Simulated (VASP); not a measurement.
# Mn (Im-3m) in VASP: density of states with PBE

Aim: the density of states of Mn with PBE.

All numbers are computed with VASP 6.6.1; they aren't measurements. Logs are shortened: lines on timing, memory, paths and dates and some standing lists are left out, and cuts for length are marked.

## Step 1: The cell of the first run

The structure is cubic, space group Im-3m (No. 229). Conventional cell: a = 3.018 Å, b = 3.018 Å, c = 3.018 Å, α = 90.00°, β = 90.00°, γ = 90.00°. Within 3.4 Å of Mn (site symmetry m-3m) lie 14 Mn at 2.61 to 3.02 Å.

## Step 2: Density of states, PBE

The input, POSCAR:

```
Mn
1.0
   -1.5088390000      1.5088390000      1.5088390000
    1.5088390000     -1.5088390000      1.5088390000
    1.5088390000      1.5088390000     -1.5088390000
Mn
1
Direct
    0.0000000000      0.0000000000      0.0000000000
```

The input, INCAR.step1:

```
ALGO     = Normal         # electronic algorithm
EDIFF    = 1E-7           # SCF threshold, eV
ENCUT    = 520            # plane-wave cutoff, eV
GGA      = PE             # functional
ISIF     = 2              # what is computed and relaxed
ISMEAR   = -1             # smearing method
LASPH    = True           # aspherical terms in the spheres
LCHARG   = True           # write CHGCAR
LMAXMIX  = 4              # l up to which the mixer works
LREAL    = False          # projectors in reciprocal space
LWAVE    = False          # write WAVECAR
NBANDS   = 12             # bands
NELM     = 60             # most SCF steps
PREC     = Accurate       # precision mode
SIGMA    = 0.1            # smearing width, eV
```

The input, KPOINTS.step1:

```
k-points
0
Gamma
  15 15 15
```

The input, INCAR.step2:

```
ALGO     = Normal         # electronic algorithm
EDIFF    = 1E-7           # SCF threshold, eV
ENCUT    = 520            # plane-wave cutoff, eV
GGA      = PE             # functional
ICHARG   = 11             # starting density
ISIF     = 2              # what is computed and relaxed
ISMEAR   = -5             # smearing method
LASPH    = True           # aspherical terms in the spheres
LCHARG   = False          # write CHGCAR
LMAXMIX  = 4              # l up to which the mixer works
LORBIT   = 11             # projections on sites
LREAL    = False          # projectors in reciprocal space
LWAVE    = False          # write WAVECAR
NBANDS   = 12             # bands
NEDOS    = 2001           # points of the DOS
NELM     = 60             # most SCF steps
PREC     = Accurate       # precision mode
SIGMA    = 0.1            # smearing width, eV
```

The input, KPOINTS.step2:

```
k-points
0
Gamma
  23 23 23
```

Potentials or basis: VASP PAW PBE potentials, release 64 (Mn_pv).

Launch:

```bash
$ cat potpaw_PBE.64/Mn_pv/POTCAR > POTCAR
$ cp INCAR.step1 INCAR
$ cp KPOINTS.step1 KPOINTS
$ mpirun -np 1 vasp_std > vasp.out
$ cp INCAR.step2 INCAR
$ cp KPOINTS.step2 KPOINTS
$ mpirun -np 1 vasp_std > vasp.out
```

OUTCAR:

```text
EDIFF = 1E-7
   ENCUT = 520
   GGA = PE
   ICHARG = 11
   ISIF = 2
   ISMEAR = -5
   LASPH = True
   LORBIT = 11
   LREAL = False
   NELM = 60
   PREC = Accurate

 ion  position               nearest neighbor table
   1  0.000  0.000  0.000-

  LATTYP: Found a body centered cubic cell.
 ALAT       =     3.0176780000

  Lattice vectors:

 A1 = (  -1.5088390000,   1.5088390000,   1.5088390000)
 A2 = (   1.5088390000,  -1.5088390000,   1.5088390000)
 A3 = (   1.5088390000,   1.5088390000,  -1.5088390000)

Analysis of symmetry for initial positions (statically):
=====================================================================
 Subroutine PRICEL returns:
 Original cell was already a primitive cell.

 Routine SETGRP: Setting up the symmetry group for a
 body centered cubic supercell.

 Subroutine GETGRP returns: Found 48 space group operations
 (whereof 48 operations were pure point group operations)
 out of a pool of 48 trial point group operations.

The static configuration has the point symmetry O_h .

Analysis of symmetry for dynamics (positions and initial velocities):
=====================================================================
 Subroutine PRICEL returns:
 Original cell was already a primitive cell.

 Routine SETGRP: Setting up the symmetry group for a
 body centered cubic supercell.

 Subroutine GETGRP returns: Found 48 space group operations
 (whereof 48 operations were pure point group operations)
 out of a pool of 48 trial point group operations.

The dynamic configuration has the point symmetry O_h .

 Subroutine INISYM returns: Found 48 space group operations
 (whereof 48 operations are pure point group operations),
 and found     1 'primitive' translations

----------------------------------------------------------------------------------------

                                     Primitive cell

  volume of cell :      13.7401

  direct lattice vectors                    reciprocal lattice vectors
    -1.508839000  1.508839000  1.508839000     0.000000000  0.331380618  0.331380618
     1.508839000 -1.508839000  1.508839000     0.331380618  0.000000000  0.331380618
     1.508839000  1.508839000 -1.508839000     0.331380618  0.331380618  0.000000000

  length of vectors
     2.613385808  2.613385808  2.613385808     0.468642964  0.468642964  0.468642964

  position of ions in fractional coordinates (direct lattice)
     0.000000000  0.000000000  0.000000000

  ion indices of the primitive-cell ions
   primitive index   ion index
                 1           1

----------------------------------------------------------------------------------------

 KPOINTS: k-points

Automatic generation of k-mesh.
 Grid dimensions read from file:
 generate k-points for:   23   23   23

 Generating k-lattice:

  Cartesian coordinates                     Fractional coordinates (reciprocal lattice)
     0.000000000  0.014407853  0.014407853     0.043478261  0.000000000  0.000000000
     0.014407853  0.000000000  0.014407853     0.000000000  0.043478261  0.000000000
     0.014407853  0.014407853  0.000000000     0.000000000  0.000000000  0.043478261

  Length of vectors
     0.020375781  0.020375781  0.020375781

  Shift w.r.t. Gamma in fractional coordinates (k-lattice)
     0.000000000  0.000000000  0.000000000

 TETIRR: Found  14515 inequivalent tetrahedra from    73002

 Subroutine IBZKPT returns following result:
 ===========================================

 Found    364 irreducible k-points:

 Following reciprocal coordinates:
            Coordinates               Weight
  0.000000  0.000000  0.000000      1.000000
  0.043478  0.000000  0.000000     12.000000
  0.086957  0.000000  0.000000     12.000000
  0.130435  0.000000  0.000000     12.000000
  0.173913  0.000000  0.000000     12.000000
  0.217391  0.000000  0.000000     12.000000
[... 16 lines left out ...]
  0.478261  0.043478  0.000000     24.000000
  0.086957  0.086957  0.000000     24.000000
 [... further k-points ...]
   k-points           NKPTS =    364   k-points in BZ     NKDIM =    364   number of bands    NBANDS=     12
   number of dos      NEDOS =   2001   number of ions     NIONS =      1
   total plane-waves  NPLWV =   8000
   dimension x,y,z NGX =    20 NGY =   20 NGZ =   20
   dimension x,y,z NGXF=    40 NGYF=   40 NGZF=   40
   ions per type =               1
   NGX,Y,Z   is equivalent  to a cutoff of  12.72, 12.72, 12.72 a.u.
   NGXF,Y,Z  is equivalent  to a cutoff of  25.45, 25.45, 25.45 a.u.
 SYSTEM =  unknown system
   PREC   = accura    normal or accurate (medium, high low for compatibility)
   ISTART =      0    job   : 0-new  1-cont  2-samecut
   ICHARG =     11    charge: 1-file 2-atom 10-const
   ISPIN  =      1    spin polarized calculation?
   LNONCOLLINEAR =      F non collinear calculations
   LSORBIT =      F    spin-orbit coupling
   LASPH  =      T    aspherical Exc in radial PAW
   ENCUT  =  520.0 eV  38.22 Ry    6.18 a.u.   4.86  4.86  4.86*2*pi/ulx,y,z
   NELM   =     60;   NELMIN=  2; NELMDL=  0     # of ELM steps
   EDIFF  = 0.1E-06   stopping-criterion for ELM
   LREAL  =      F    real-space projection
   EDIFFG = 0.1E-05   stopping-criterion for IOM
   NSW    =      0    number of steps for IOM
   IBRION =     -1    ionic relax: 0-MD 1-quasi-New 2-CG
   NFREE  =      0    steps in history (QN), initial steepest desc. (CG)
   ISIF   =      2    stress and relaxation
   ISYM   =      2    0-nonsym 1-usesym 2-fastsym
   POTIM  = 0.5000    time-step for ionic-motion
   TEBEG  =    0.0;   TEEND  =   0.0 temperature during run
   PSTRESS=    0.0 pullay stress
   NELECT =      13.0000    total number of electrons
   NUPDOWN=      -1.0000    fix difference up-down
   EMIN   =  10.00;   EMAX   =-10.00  energy-range for DOS
   EFERMI =   0.00;   METHOD = LEGACY
   ISMEAR =    -5;   SIGMA  =   0.10  broadening in eV -4-tet -1-fermi 0-gaus
   EFERMI_NEDOS =   21; number of points for ismear=-14 and -15
   IALGO  =     38    algorithm
   IMIX   =      4    mixing-type and parameters
     AMIX     =   0.40;   BMIX     =  1.00
     AMIX_MAG =   1.60;   BMIX_MAG =  1.00
  volume/ion in A,a.u.               =      13.74        92.72
  Fermi-wavevector in a.u.,A,eV,Ry     =   1.607162  3.037096 35.143446  2.582970
  Thomas-Fermi vector in A             =   2.703235
   LORBIT       =     11    0 simple, 1 ext, 2 COOP (PROOUT), +10 PAW based schemes
   GGA     = PE    functional components
   LHFCALC =     F    Hartree Fock is set to
   AEXX    =    0.0000 exact exchange contribution
   IVDW    =     0    specifies the selected vdW correction
   LEPSILON=     F    determine dielectric tensor
   LRPA    =     F    only Hartree local field effects (RPA)
 non-spin polarized calculation
 Fermi weights with tetrahedron method with Bloechl corrections
  energy-cutoff  :      520.00
  volume of cell :       13.74
 maximum number of plane-waves:       382

 number of electron      12.9999997 magnetization

 Free energy of the ion-electron system (eV)
  ---------------------------------------------------
  ext. energy  EPLUGINS =         0.00000000
  ---------------------------------------------------
  free energy    TOTEN  =        -8.38294354 eV

  energy without entropy =       -8.38294354  energy(sigma->0) =       -8.38294354

 E-fermi :   7.6381     XC(G=0): -12.5991

 val. band max:        7.7058843783   @ k =   0.4783   0.0435   0.0000
 cond. band min:       7.6215893478   @ k =  -0.4348   0.4348   0.3043
 fundamental gap:     -0.0842950305
 Fermi energy:         7.6380573370

 k-point     1 :       0.0000    0.0000    0.0000
  band No.  band energies     occupation
      1     -40.3876      2.00000
      2     -40.3876      2.00000
      3     -40.3876      2.00000
      4       0.1961      2.00000
      5       6.4867      2.00000
      6       6.4867      2.00000
      7       6.4867      2.00000
      8       7.8776      0.00000
      9       7.8776      0.00000
     10      29.3236      0.00000
     11      29.3236      0.00000
     12      29.3236      0.00000

 k-point     2 :       0.0435    0.0000    0.0000
  band No.  band energies     occupation
      1     -40.3939      2.00000
      2     -40.3897      2.00000
      3     -40.3876      2.00000
      4       0.2656      2.00000
      5       6.4662      2.00000
      6       6.4844      2.00000
      7       6.5249      2.00000
      8       7.8558      0.00000
      9       7.8791      0.00000
     10      28.9538      0.00000
     11      29.2574      0.00000
     12      29.3095      0.00000

 k-point     3 :       0.0870    0.0000    0.0000
  band No.  band energies     occupation
      1     -40.4124      2.00000
      2     -40.3959      2.00000
      3     -40.3876      2.00000
      4       0.4718      2.00000
      5       6.4068      2.00000
      6       6.4742      2.00000
      7       6.6377      2.00000
      8       7.7982     -0.00341
      9       7.8839      0.00000
     10      27.9654      0.00000
     11      29.0078      0.00000
     12      29.2706      0.00000
[... 286 lines left out ...]
 k-point    23 :       0.4783    0.0435    0.0000
  band No.  band energies     occupation
      1     -40.7196      2.00000
      2     -40.5019      2.00000
      3     -40.3897      2.00000
      4       3.9648      2.00000
      5       5.4756      2.00000
      6       7.7059      1.18392
      7       7.8367      0.00000
      8       8.2939      0.00000
      9       9.1970      0.00000
     10      14.5605      0.00000
     11      23.5064      0.00000
     12      25.1718      0.00000

 k-point    24 :       0.0870    0.0870    0.0000
  band No.  band energies     occupation
      1     -40.4585      2.00000
      2     -40.4046      2.00000
      3     -40.3936      2.00000
      4       1.0053      2.00000
      5       6.3039      2.00000
      6       6.3632      2.00000
      7       6.9515      2.00000
      8       7.6741      0.34101
      9       7.9162      0.00000
     10      26.2868      0.00000
     11      27.2676      0.00000
     12      29.7049      0.00000

 [... further k-points ...]
[... 5 lines left out ...]
  --------------------------------------------------------------------------------------
  -------------------------------------------------------------------------------------
  Total       -3.8642993     -3.8642993     -3.8642993     -0.0000000      0.0000000     -0.0000000
  in kB     -450.6015164   -450.6015164   -450.6015164     -0.0000000      0.0000000     -0.0000000
  external PRESSURE =    -450.6015164 kB  Pullay stress =       0.0000000 kB

 VOLUME and BASIS-vectors are now :
 -----------------------------------------------------------------------------
  energy-cutoff  :      520.00
  volume of cell :       13.74
      direct lattice vectors                 reciprocal lattice vectors
    -1.508839000  1.508839000  1.508839000     0.000000000  0.331380618  0.331380618
     1.508839000 -1.508839000  1.508839000     0.331380618  0.000000000  0.331380618
     1.508839000  1.508839000 -1.508839000     0.331380618  0.331380618  0.000000000

 POSITION                                       TOTAL-FORCE (eV/Angst)
 -----------------------------------------------------------------------------------
      0.00000      0.00000      0.00000         0.000000      0.000000      0.000000
 -----------------------------------------------------------------------------------
    total drift:                               -0.000000     -0.000000      0.000000

  FREE ENERGIE OF THE ION-ELECTRON SYSTEM (eV)
  ---------------------------------------------------
  free  energy   TOTEN  =        -8.3829435372 eV

  energy  without entropy=       -8.3829435372  energy(sigma->0) =       -8.38294354

 total charge

# of ion       s       p       d       tot
------------------------------------------
    1        0.336   6.269   4.976  11.581
```

It took 96 s on 1 thread of Intel Xeon Platinum 8259CL at 2.50GHz (Skylake/Cascade Lake), shared host; peak memory 0.19 GiB.

Results:

```yaml
Valence_electrons_inside_the_program's_atomic_spheres: Mn 11.58
```

Caveat: the run has no spin polarisation; tetrahedron occupations give inexact forces and stress in metals. Spin polarisation is off, so any magnetic state and its effect on volume and gap are missing.
